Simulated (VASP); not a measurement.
# BiTe (Fm-3m) in VASP: single point with PBEsol

Aim: the single point of BiTe with PBEsol.

Everything below comes from runs of VASP 6.6.1. Logs are shortened: lines on timing, memory, paths and dates and some standing lists are left out, and cuts for length are marked.

## Step 1: The cell of the first run

The structure is cubic, space group Fm-3m (No. 225). The conventional cell has a = 6.470 Å, b = 6.470 Å, c = 6.470 Å, α = 90.00°, β = 90.00°, γ = 90.00°. Bi (site symmetry m-3m) has 6 Te at 3.23 Å within 4.3 Å. Within 4.3 Å of Te (site symmetry m-3m) lie 6 Bi at 3.23 Å.

## Step 2: Single point, PBEsol

The input, INCAR:

```
PREC     = Accurate       # precision mode
ENCUT    = 500            # plane-wave cutoff, eV
EDIFF    = 1E-6           # SCF threshold, eV
ISMEAR   = 0              # smearing method
SIGMA    = 0.1            # smearing width, eV
LREAL    = False          # projectors in reciprocal space
LASPH    = True           # aspherical terms in the spheres
NELM     = 120            # most SCF steps
ALGO     = Normal         # electronic algorithm
ISIF     = 2              # what is computed and relaxed
LWAVE    = False          # write WAVECAR
LCHARG   = False          # write CHGCAR
GGA      = PS             # functional
NBANDS   = 18             # bands
GGA_COMPAT= False
```

The input, KPOINTS:

```
Automatic mesh
0
Gamma
  6 6 6
```

The input, POSCAR:

```
BiTe
1.0
    0.0000000000      3.2350000000      3.2350000000
    3.2350000000      0.0000000000      3.2350000000
    3.2350000000      3.2350000000      0.0000000000
Bi Te
1 1
Direct
    0.0000000000      0.0000000000      0.0000000000
    0.5000000000      0.5000000000      0.5000000000
```

Potentials or basis: VASP PAW PBE potentials, release 64 (Bi_d, Te).

Launch:

```
$ cat potpaw_PBE.64/Bi_d/POTCAR potpaw_PBE.64/Te/POTCAR > POTCAR
$ mpirun -np 1 vasp_std > vasp.out
```

OUTCAR:

```text
PREC = Accurate
   ENCUT = 500
   EDIFF = 1E-6
   ISMEAR = 0
   LREAL = False
   LASPH = True
   NELM = 120
   ISIF = 2
   GGA = PS

 ion  position               nearest neighbor table
   1  0.000  0.000  0.000-   2 3.23   2 3.23   2 3.23   2 3.23   2 3.23   2 3.23
   2  0.500  0.500  0.500-   1 3.23   1 3.23   1 3.23   1 3.23   1 3.23   1 3.23

  LATTYP: Found a face centered cubic cell.
 ALAT       =     6.4700000000

  Lattice vectors:

 A1 = (   0.0000000000,   3.2350000000,   3.2350000000)
 A2 = (   3.2350000000,   0.0000000000,   3.2350000000)
 A3 = (   3.2350000000,   3.2350000000,   0.0000000000)

Analysis of symmetry for initial positions (statically):
=====================================================================
 Subroutine PRICEL returns:
 Original cell was already a primitive cell.

 Routine SETGRP: Setting up the symmetry group for a
 face centered cubic supercell.

 Subroutine GETGRP returns: Found 48 space group operations
 (whereof 48 operations were pure point group operations)
 out of a pool of 48 trial point group operations.

The static configuration has the point symmetry O_h .

Analysis of symmetry for dynamics (positions and initial velocities):
=====================================================================
 Subroutine PRICEL returns:
 Original cell was already a primitive cell.

 Routine SETGRP: Setting up the symmetry group for a
 face centered cubic supercell.

 Subroutine GETGRP returns: Found 48 space group operations
 (whereof 48 operations were pure point group operations)
 out of a pool of 48 trial point group operations.

The dynamic configuration has the point symmetry O_h .

 Subroutine INISYM returns: Found 48 space group operations
 (whereof 48 operations are pure point group operations),
 and found     1 'primitive' translations

----------------------------------------------------------------------------------------

                                     Primitive cell

  volume of cell :      67.7100

  direct lattice vectors                    reciprocal lattice vectors
     0.000000000  3.235000000  3.235000000    -0.154559505  0.154559505  0.154559505
     3.235000000  0.000000000  3.235000000     0.154559505 -0.154559505  0.154559505
     3.235000000  3.235000000  0.000000000     0.154559505  0.154559505 -0.154559505

[... 69 lines left out ...]
   LNONCOLLINEAR =      F non collinear calculations
   LSORBIT =      F    spin-orbit coupling
   LASPH  =      T    aspherical Exc in radial PAW
   ENCUT  =  500.0 eV  36.75 Ry    6.06 a.u.   8.34  8.34  8.34*2*pi/ulx,y,z
   NELM   =    120;   NELMIN=  2; NELMDL= -5     # of ELM steps
   EDIFF  = 0.1E-05   stopping-criterion for ELM
   LREAL  =      F    real-space projection
   EDIFFG = 0.1E-04   stopping-criterion for IOM
   NSW    =      0    number of steps for IOM
   IBRION =     -1    ionic relax: 0-MD 1-quasi-New 2-CG
   NFREE  =      0    steps in history (QN), initial steepest desc. (CG)
   ISIF   =      2    stress and relaxation
   ISYM   =      2    0-nonsym 1-usesym 2-fastsym
   POTIM  = 0.5000    time-step for ionic-motion
   TEBEG  =    0.0;   TEEND  =   0.0 temperature during run
   PSTRESS=    0.0 pullay stress
   NELECT =      21.0000    total number of electrons
   NUPDOWN=      -1.0000    fix difference up-down
   EMIN   =  10.00;   EMAX   =-10.00  energy-range for DOS
   EFERMI =   0.00;   METHOD = LEGACY
   ISMEAR =     0;   SIGMA  =   0.10  broadening in eV -4-tet -1-fermi 0-gaus
   EFERMI_NEDOS =   21; number of points for ismear=-14 and -15
   IALGO  =     38    algorithm
   IMIX   =      4    mixing-type and parameters
     AMIX     =   0.40;   BMIX     =  1.00
     AMIX_MAG =   1.60;   BMIX_MAG =  1.00
  volume/ion in A,a.u.               =      33.86       228.46
  Fermi-wavevector in a.u.,A,eV,Ry     =   1.108146  2.094092 16.707785  1.227988
  Thomas-Fermi vector in A             =   2.244669
   LORBIT       =      0    0 simple, 1 ext, 2 COOP (PROOUT), +10 PAW based schemes
   GGA     = PS    functional components
   LHFCALC =     F    Hartree Fock is set to
   AEXX    =    0.0000 exact exchange contribution
   IVDW    =     0    specifies the selected vdW correction
   LEPSILON=     F    determine dielectric tensor
   LRPA    =     F    only Hartree local field effects (RPA)
 non-spin polarized calculation
 Gauss-broadening in eV      SIGMA  =   0.10
  energy-cutoff  :      500.00
  volume of cell :       67.71
 maximum number of plane-waves:      1759
 NGX is ok and might be reduce to    36

 number of electron      21.0000001 magnetization

 Free energy of the ion-electron system (eV)
  ---------------------------------------------------
  ext. energy  EPLUGINS =         0.00000000
  ---------------------------------------------------
  free energy    TOTEN  =        -7.96995458 eV

  energy without entropy =       -7.95770580  energy(sigma->0) =       -7.96383019

 E-fermi :   6.3675     XC(G=0):  -9.5937

 val. band max:        6.3670942024   @ k =  -0.1667   0.1667   0.0000
 cond. band min:       6.5226776808   @ k =   0.3333   0.0000   0.0000
 fundamental gap:      0.1555834784
 Fermi energy:         6.3675193164

 k-point     1 :       0.0000    0.0000    0.0000
  band No.  band energies     occupation
      1     -16.5705      2.00000
      2     -16.5705      2.00000
      3     -16.5658      2.00000
      4     -16.5658      2.00000
      5     -16.5658      2.00000
      6      -7.0436      2.00000
[... 313 lines left out ...]
      5     -16.5551      2.00000
      6      -4.9741      2.00000
[... 10 lines left out ...]
     17      16.5977      0.00000
     18      16.8827      0.00000

------------------------ aborting loop because EDIFF is reached ----------------------------------------

  FORCE on cell =-STRESS in cart. coord.  units (eV):
  Direction    XX          YY          ZZ          XY          YZ          ZX
  --------------------------------------------------------------------------------------
  -------------------------------------------------------------------------------------
  Total       -0.6477060     -0.6477060     -0.6477060     -0.0000000      0.0000000     -0.0000000
  in kB      -15.3262407    -15.3262407    -15.3262407     -0.0000000      0.0000000     -0.0000000
  external PRESSURE =     -15.3262407 kB  Pullay stress =       0.0000000 kB

 VOLUME and BASIS-vectors are now :
 -----------------------------------------------------------------------------
  energy-cutoff  :      500.00
  volume of cell :       67.71
      direct lattice vectors                 reciprocal lattice vectors
     0.000000000  3.235000000  3.235000000    -0.154559505  0.154559505  0.154559505
     3.235000000  0.000000000  3.235000000     0.154559505 -0.154559505  0.154559505
     3.235000000  3.235000000  0.000000000     0.154559505  0.154559505 -0.154559505

 POSITION                                       TOTAL-FORCE (eV/Angst)
 -----------------------------------------------------------------------------------
      0.00000      0.00000      0.00000         0.000000      0.000000      0.000000
      3.23500      3.23500      3.23500        -0.000000     -0.000000     -0.000000
 -----------------------------------------------------------------------------------
    total drift:                               -0.000000      0.000000      0.000000

  FREE ENERGIE OF THE ION-ELECTRON SYSTEM (eV)
  ---------------------------------------------------
  free  energy   TOTEN  =        -7.9699545842 eV

  energy  without entropy=       -7.9577058000  energy(sigma->0) =       -7.96383019
```

stdout:

```text
POSCAR found type information on POSCAR BiTe
 POSCAR found :  2 types and       2 ions
 scaLAPACK will be used
 -----------------------------------------------------------------------------
|                                                                             |
|                                                                             |
|     You enforced a specific xc type in the INCAR file but a different       |
|     I HOPE YOU KNOW WHAT YOU ARE DOING!                                     |
|                                                                             |
 -----------------------------------------------------------------------------

 LDA part: xc-table for (Slater+PW92), standard interpolation
 POSCAR, INCAR and KPOINTS ok, starting setup
 FFT: planning ... GRIDC
 FFT: planning ... GRID_SOFT
 FFT: planning ... GRID
 WAVECAR not read
 entering main loop
```

Wall time 10 s (1 thread of Intel Xeon 8481C, shared host); peak memory 0.2 GiB.

What came out:

- Free energy: -7.9700 eV
- Pressure: -1.5 GPa
- Band gap on the k mesh: zero (an odd number of electrons rules out a gap without spin polarisation)

Levels at points of the mesh, in eV from the Fermi level:
| k point | band 8 | band 9 | band 10 | band 11 | band 12 | band 13 |
| --- | --- | --- | --- | --- | --- | --- |
| (0.00, 0.00, 0.00) | -2.41 | -2.41 | -2.41 | 2.27 | 2.27 | 2.27 |
| (0.50, 0.00, 0.00) | -1.78 | -1.78 | -1.48 | -0.74 | -0.51 | -0.51 |
| (0.50, 0.50, 0.00) | -5.55 | -3.89 | -3.89 | 2.29 | 3.71 | 3.71 |

Caveat: the PAW data sets were made with another functional, which shifts forces and pressure a little; spin-orbit coupling is left out, which moves the levels of the heavy elements; an odd number of electrons without spin polarisation forces a metal; a magnetic or distorted state may lie lower.

The gap in the log of VASP goes by the Fermi energy; the results here count the filled bands.